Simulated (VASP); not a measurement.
Here is a VASP 6.6.1 calculation.

The input INCAR:

```
PREC     = Accurate       # precision mode
ENCUT    = 600            # plane-wave cutoff, eV
EDIFF    = 1E-6           # SCF threshold, eV
ISMEAR   = 0              # smearing method
SIGMA    = 0.1            # smearing width, eV
LREAL    = F              # projectors in reciprocal space
LASPH    = T              # aspherical terms in the spheres
NELM     = 120            # most SCF steps
ALGO     = Normal         # electronic algorithm
ISIF     = 2              # what is computed and relaxed
LWAVE    = F              # write WAVECAR
LCHARG   = F              # write CHGCAR
GGA      = PE             # functional
NBANDS   = 14             # bands
GGA_COMPAT= F
```

File KPOINTS:

```
Automatic mesh
0
Gamma
  14 14 14
```

POSCAR

```
AlNi
1.0
    2.8810000000      0.0000000000      0.0000000000
    0.0000000000      2.8810000000      0.0000000000
    0.0000000000      0.0000000000      2.8810000000
Al Ni
1 1
Direct
    0.0000000000      0.0000000000      0.0000000000
    0.5000000000      0.5000000000      0.5000000000
```

Potentials or basis: VASP PAW PBE potentials, release 64 (Al, Ni).

Launch:

```console
$ cat potpaw_PBE.64/Al/POTCAR potpaw_PBE.64/Ni/POTCAR > POTCAR
$ mpirun -np 1 vasp_std > vasp.out
```

Question: What does it give for the band gap on the k mesh?

Answer: Zero (an odd number of electrons rules out a gap without spin polarisation).

Question: Estimate the pressure.

Answer: 2.0 GPa.

Spin polarisation is off, so any magnetic state and its effect on volume and gap are missing.

The PBE single point behind this (2 atoms in its input) needed 20 s of wall time on one MPI rank of Intel Xeon 8481C. The host was shared, so the time is rough.
